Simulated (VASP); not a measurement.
Here is a VASP 6.6.1 calculation.

Contents of INCAR:

```
SYSTEM = Al
PREC = Accurate
ENCUT = 500
EDIFF = 1E-6
ISMEAR = 0
SIGMA = 0.1
LREAL = .FALSE.
LASPH = .TRUE.
NELM = 120
ALGO = Normal
ISIF = 2
LWAVE = .FALSE.
LCHARG = .FALSE.
GGA = PS
IVDW = 12
NBANDS = 8
GGA_COMPAT = .FALSE.
```

Contents of KPOINTS:

```
Automatic mesh
0
G
  18 18 18
  0 0 0
```

File POSCAR:

```
Al
1.0
    0.0000000000      1.9809156625      1.9809156625
    1.9809156625      0.0000000000      1.9809156625
    1.9809156625      1.9809156625      0.0000000000
Al
1
Direct
    0.0000000000      0.0000000000      0.0000000000
```

Potentials or basis: VASP PAW PBE potentials, release 64 (Al).

Launch:

```console
$ cat potpaw_PBE.64/Al/POTCAR > POTCAR
$ mpirun -np 1 vasp_std > vasp.out
```

Q: Estimate the band gap on the k mesh.

A: Zero (an odd number of electrons rules out a gap without spin polarisation).

Q: Estimate the dispersion energy per atom.

A: -0.337 eV.

Q: Predict the pressure.

A: 0.1 GPa.

Caveat: the PAW data sets were made with another functional, which shifts forces and pressure a little.

The PBEsol+D3(BJ) single point behind this took 9.4 s of wall time on one MPI rank of Intel Xeon 8481C. The host was shared with other jobs, which can slow a run.
